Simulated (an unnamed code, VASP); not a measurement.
# Two plane-wave programs on PbSO

```
CELL_PARAMETERS angstrom
3.47975 0.00000 0.00000
-1.73987 3.01355 0.00000
0.00000 0.00000 29.78068
ATOMIC_POSITIONS crystal
Pb 0.33333 0.66667 0.31001
O 0.66667 0.33333 0.34696
S 0.66667 0.33333 0.24966
```

Alike in both runs: task single point; functional PBE; k mesh 12 × 12 × 1; occupations fermi-dirac, width 0.02 eV; no spin polarisation.

```csv
,VASP,unnamed code
version,VASP 6.6.1,unnamed code
potentials or method,"VASP PAW PBE potentials, release 64 (Pb_d, O, S)","plane waves, PAW"
plane-wave cutoff (eV),520,420
valence electrons in the cell,26,26
```

VASP gave:

```
rms of the force components (eV/Å) : 0.166
```

Problem. What did the unnamed code give for the same quantities?

Solution. rms of the force components (eV/Å): 0.159.

Atom by atom the forces differ by 0.013 eV/Å (rms over components). With one functional, cell and mesh, what is left measures potentials, basis and numerics.

Neither program's run includes spin-orbit coupling.

Cost of the runs:

|  | VASP | unnamed code |
| --- | --- | --- |
| wall time | not given | 7.8 s |
| run on | 1 core | 2 threads |
| processor | Intel Xeon Platinum 8375C (Ice Lake) | Arm Neoverse V1 |
| launch command | `mpirun -np 1 vasp_std > vasp.out` | `dft run input.yaml --threads 2 --pin off --max-ram 2764MiB --backend cpu --events-out ev --progress --plain --runs-dir out` |

Each time is that of a single run on a host shared with other jobs, which can slow it. A run may also have computed things that aren't shown. The unnamed code was a development build.
